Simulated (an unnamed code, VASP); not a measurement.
## Two plane-wave programs on C

```
C
1.0
     2.46651    0.00000    0.00000
    -1.23326    2.13606    0.00000
     0.00000    0.00000    8.52907
C
4
Direct
  0.00000 0.00000 0.00250
  0.00000 0.00000 0.50250
  0.33333 0.66667 0.00250
  0.66667 0.33333 0.50250
```

Alike in both runs: functional PBE; k mesh 21 × 21 × 6; occupations gaussian, width 0.1 eV; no spin polarisation.

The unnamed code relaxed the structure, and its values are those at the end. VASP's run is a single point on that final structure, the one shown.

```csv
,VASP,unnamed code
version,VASP 6.6.1,unnamed code
potentials or method,"VASP PAW PBE potentials, release 64 (C)","scalar-relativistic, plane waves, PAW"
plane-wave cutoff (eV),520,420
valence electrons in the cell,16,16
```

VASP gave:

| Property | Result |
| --- | --- |
| gap on the k mesh at the Fermi level (eV) | none |
| pressure (GPa) | 0.4 |

Which values does the unnamed code return?

gap on the k mesh at the Fermi level (eV): none; pressure (GPa): 0.0.

A gap of «none» marks a metal or a gap that the smearing closes.

How long it took:

- unnamed code: 192 s of wall time on 1 thread (processor not recorded), started by `dft run input.yaml --threads 1 --pin off --max-ram 2560MiB --backend cpu --events-out ev --progress --plain --runs-dir out`.

Each time is that of a single run on a host shared with other jobs, which can slow it. The unnamed code's time covers its whole relaxation, of 26 steps. The unnamed code was a development build. These times show the scale of the cost.
